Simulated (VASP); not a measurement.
# BN in VASP: a series of runs

Runs on BN. Level: PBE+D3(BJ). Tasks: single point.

Everything below comes from runs of VASP 6.6.1. Logs are shortened: lines on timing, memory, paths and dates and some standing lists are left out, and cuts for length are marked.

## 1. The cell of the first run

The cell holds a slab with vacuum, 2 atoms: a = 2.508 Å, b = 2.508 Å, c = 17.500 Å, α = 90.00°, β = 90.00°, γ = 120.00°.

## 2. Single point, PBE+D3(BJ)

INCAR

```
SYSTEM = BN
ALGO = Normal ; DIPOL = 0.5 0.5 0.257
EDIFF = 1E-6 ; ENCUT = 520
GGA = PE ; GGA_COMPAT = .FALSE.
IDIPOL = 3 ; ISIF = 2
ISMEAR = 0 ; IVDW = 12
LASPH = .TRUE. ; LCHARG = .FALSE.
LDIPOL = .TRUE. ; LREAL = .FALSE.
LWAVE = .FALSE. ; NBANDS = 11
NELM = 120 ; NELMDL = -8
PREC = Accurate ; SIGMA = 0.05
```

KPOINTS

```
k-points
0
G
  12 12 1
  0 0 0
```

POSCAR

```
BN
1.0
    2.5081782805      0.0000000000      0.0000000000
   -1.2540891402      2.1721461081      0.0000000000
    0.0000000000      0.0000000000     17.5000000000
B N
1 1
Direct
    0.3333333333      0.6666666667      0.2571428571
    0.6666666667      0.3333333333      0.2571428571
```

Potentials or basis: VASP PAW PBE potentials, release 64 (B, N).

On the command line:

```console
$ cat potpaw_PBE.64/B/POTCAR potpaw_PBE.64/N/POTCAR > POTCAR
$ mpirun -np 1 vasp_std > vasp.out
```

OUTCAR:

```text
SYSTEM = BN
   EDIFF = 1E-6
   ENCUT = 520
   GGA = PE
   ISIF = 2
   ISMEAR = 0
   IVDW = 12
   LASPH = .TRUE.
   LREAL = .FALSE.
   NELM = 120
   NELMDL = -8
   PREC = Accurate
 IVDW          = 12

 ion  position               nearest neighbor table
   1  0.333  0.667  0.257-   2 1.45   2 1.45   2 1.45
   2  0.667  0.333  0.257-   1 1.45   1 1.45   1 1.45

  LATTYP: Found a hexagonal cell.
 ALAT       =     2.5081782805
 C/A-ratio  =     6.9771754807

  Lattice vectors:

 A1 = (   2.5081782805,   0.0000000000,   0.0000000000)
 A2 = (  -1.2540891402,   2.1721461081,   0.0000000000)
 A3 = (   0.0000000000,   0.0000000000,  17.5000000000)

Analysis of symmetry for initial positions (statically):
=====================================================================
 Subroutine PRICEL returns:
 Original cell was already a primitive cell.

 Routine SETGRP: Setting up the symmetry group for a
 hexagonal supercell.

 Subroutine GETGRP returns: Found 12 space group operations
 (whereof  6 operations were pure point group operations)
 out of a pool of 24 trial point group operations.

The static configuration has the point symmetry C_3v.
 The point group associated with its full space group is D_3h.

Analysis of symmetry for dynamics (positions and initial velocities):
=====================================================================
 Subroutine PRICEL returns:
 Original cell was already a primitive cell.

 Routine SETGRP: Setting up the symmetry group for a
 hexagonal supercell.

 Subroutine GETGRP returns: Found 12 space group operations
 (whereof  6 operations were pure point group operations)
 out of a pool of 24 trial point group operations.

The dynamic configuration has the point symmetry C_3v.
 The point group associated with its full space group is D_3h.

 Subroutine INISYM returns: Found 12 space group operations
 (whereof  6 operations are pure point group operations),
 and found     1 'primitive' translations

----------------------------------------------------------------------------------------

                                     Primitive cell

  volume of cell :      95.3423

  direct lattice vectors                    reciprocal lattice vectors
     2.508178281  0.000000000  0.000000000     0.398695742  0.230187094  0.000000000
    -1.254089140  2.172146108  0.000000000     0.000000000  0.460374188  0.000000000
     0.000000000  0.000000000 17.500000000     0.000000000  0.000000000  0.057142857

  length of vectors
[... 92 lines left out ...]
   EFERMI_NEDOS =   21; number of points for ismear=-14 and -15
   IALGO  =     38    algorithm
   IMIX   =      4    mixing-type and parameters
     AMIX     =   0.40;   BMIX     =  1.00
     AMIX_MAG =   1.60;   BMIX_MAG =  1.00
  volume/ion in A,a.u.               =      47.67       321.70
  Fermi-wavevector in a.u.,A,eV,Ry     =   0.716709  1.354384  6.988934  0.513672
  Thomas-Fermi vector in A             =   1.805200
   LORBIT       =      0    0 simple, 1 ext, 2 COOP (PROOUT), +10 PAW based schemes
   GGA     = PE    functional components
   LHFCALC =     F    Hartree Fock is set to
   AEXX    =    0.0000 exact exchange contribution
   IVDW    =    12    specifies the selected vdW correction
   LEPSILON=     F    determine dielectric tensor
   LRPA    =     F    only Hartree local field effects (RPA)
 non-spin polarized calculation
 Gauss-broadening in eV      SIGMA  =   0.05
  energy-cutoff  :      520.00
  volume of cell :       95.34
 maximum number of plane-waves:      2588
 NGX is ok and might be reduce to    20
   NGX =  9   NGY =  9   NGZ = 65

 dipolmoment           0.000000      0.000000      0.000203 electrons x Angstroem

 number of electron       8.0000000 magnetization

 dipolmoment           0.000000      0.000000     -0.000001 electrons x Angstroem

 Free energy of the ion-electron system (eV)
  ---------------------------------------------------
  ext. energy  EPLUGINS =         0.00000000
  ---------------------------------------------------
  free energy    TOTEN  =       -17.60021365 eV

  energy without entropy =      -17.60021365  energy(sigma->0) =      -17.60021365

 E-fermi :  -4.0021     XC(G=0):  -2.4011

 val. band max:       -4.2766820430   @ k =   0.3333   0.3333   0.0000
 cond. band min:       0.3977539098   @ k =   0.3333   0.3333   0.0000
 fundamental gap:      4.6744359528
 Fermi energy:        -4.0021107138

 k-point     1 :       0.0000    0.0000    0.0000
  band No.  band energies     occupation
      1     -21.9186      2.00000
      2      -9.5006      2.00000
      3      -5.6236      2.00000
      4      -5.6236      2.00000
      5       0.4084      0.00000
      6       1.3506      0.00000
      7       1.7796      0.00000
      8       3.0471      0.00000
      9       3.5157      0.00000
     10       5.6883      0.00000
     11       6.2800      0.00000
[... 239 lines left out ...]
 k-point    19 :       0.3333    0.3333    0.0000
  band No.  band energies     occupation
      1     -18.2697      2.00000
      2     -12.1612      2.00000
      3     -11.4374      2.00000
      4      -4.2767      2.00000
      5       0.3978      0.00000
      6       8.0812      0.00000
      7       9.0406      0.00000
      8      10.3251      0.00000
      9      10.8555      0.00000
     10      11.6617      0.00000
     11      12.3891      0.00000

------------------------ aborting loop because EDIFF is reached ----------------------------------------

 vacuum level on the upper side and lower side of the slab       (xc-potential included)        -0.105        -0.107

 Edisp (eV)   -0.15436

 E8    (eV) :    -0.0495

  FORCE on cell =-STRESS in cart. coord.  units (eV):
  Direction    XX          YY          ZZ          XY          YZ          ZX
  --------------------------------------------------------------------------------------
  -------------------------------------------------------------------------------------
  Total       0.04909     0.04909    -0.01907     0.00000     0.00000     0.00000
  in kB       0.82495     0.82495    -0.32043     0.00000     0.00000     0.00000
  external pressure =        0.44 kB  Pullay stress =        0.00 kB

 VOLUME and BASIS-vectors are now :
 -----------------------------------------------------------------------------
  energy-cutoff  :      520.00
  volume of cell :       95.34
      direct lattice vectors                 reciprocal lattice vectors
     2.508178281  0.000000000  0.000000000     0.398695742  0.230187094  0.000000000
    -1.254089140  2.172146108  0.000000000     0.000000000  0.460374188  0.000000000
     0.000000000  0.000000000 17.500000000     0.000000000  0.000000000  0.057142857

 POSITION                                       TOTAL-FORCE (eV/Angst)
 -----------------------------------------------------------------------------------
     -0.00000      1.44810      4.50000        -0.000000      0.000000     -0.000000
      1.25409      0.72405      4.50000         0.000000      0.000000      0.000000
 -----------------------------------------------------------------------------------
    total drift:                               -0.000000      0.000000     -0.000010

  FREE ENERGIE OF THE ION-ELECTRON SYSTEM (eV)
  ---------------------------------------------------
  free  energy   TOTEN  =       -17.7545786258 eV

  energy  without entropy=      -17.7545786258  energy(sigma->0) =      -17.75457863

 vacuum level on the upper side and lower side of the slab         1.448         1.446
```

stdout:

```text
POSCAR found type information on POSCAR B N
 POSCAR found :  2 types and       2 ions
 scaLAPACK will be used
 LDA part: xc-table for (Slater+PW92), standard interpolation
 POSCAR, INCAR and KPOINTS ok, starting setup
 FFT: planning ... GRIDC
 FFT: planning ... GRID_SOFT
 FFT: planning ... GRID
 WAVECAR not read
 entering main loop
```

Run time: 37 s. Hardware: 1 thread of Intel Xeon Platinum 8488C (Sapphire Rapids), shared host; peak memory 0.22 GiB.

What came out:

```yaml
Free_energy: -17.7546 eV
Band_gap_on_the_k_mesh: 4.67 eV, direct
Dispersion_energy_per_atom: -0.077 eV
```

## 3. Single point, PBE+D3(BJ)

This run uses another cell than the first one, of 76.27 Å³/atom, 1.600 times its volume.

INCAR

```
SYSTEM = BN
PREC = Accurate
ENCUT = 520
EDIFF = 1E-6
ISMEAR = 0
SIGMA = 0.02
LREAL = .FALSE.
LASPH = .TRUE.
NELM = 120
ALGO = Normal
ISIF = 2
LWAVE = .FALSE.
LCHARG = .TRUE.
LDIPOL = .TRUE.
IDIPOL = 3
DIPOL = 0.5 0.5 0.500
GGA = PE
IVDW = 12
LELF = .TRUE.
LVHAR = .TRUE.
LVACPOTAV = .TRUE.
NBANDS = 11
GGA_COMPAT = .FALSE.
NELMDL = -8
```

KPOINTS

```
regular mesh
0
G
  12 12 1
  0 0 0
```

POSCAR

```
BN
1.0
    2.5081782805      0.0000000000      0.0000000000
   -1.2540891402      2.1721461081      0.0000000000
    0.0000000000      0.0000000000     28.0000000000
B N
1 1
Direct
    0.3333333333      0.6666666667      0.5000000000
    0.6666666667      0.3333333333      0.5000000000
```

Potentials or basis: VASP PAW PBE potentials, release 64 (B, N).

On the command line:

```console
$ cat potpaw_PBE.64/B/POTCAR potpaw_PBE.64/N/POTCAR > POTCAR
$ mpirun -np 1 vasp_std > vasp.out
```

Run time: 65 s. Hardware: 1 thread of Intel Xeon Platinum 8488C (Sapphire Rapids), shared host; peak memory 0.28 GiB.

It converged, with:

```
Free energy                : -17.7544 eV
Band gap on the k mesh     : 4.67 eV, direct
Dispersion energy per atom : -0.077 eV
```

Levels at points of the mesh, in eV from the valence-band top:
| k point | band 1 | band 2 | band 3 | band 4 | band 5 | band 6 | band 7 | band 8 | band 9 |
| --- | --- | --- | --- | --- | --- | --- | --- | --- | --- |
| (0.00, 0.00, 0.00) | -17.64 | -5.22 | -1.35 | -1.35 | 4.69 | 5.57 | 5.83 | 6.21 | 6.44 |
| (0.50, 0.00, 0.00) | -14.57 | -8.87 | -4.13 | -0.90 | 4.79 | 9.70 | 12.46 | 12.90 | 13.13 |
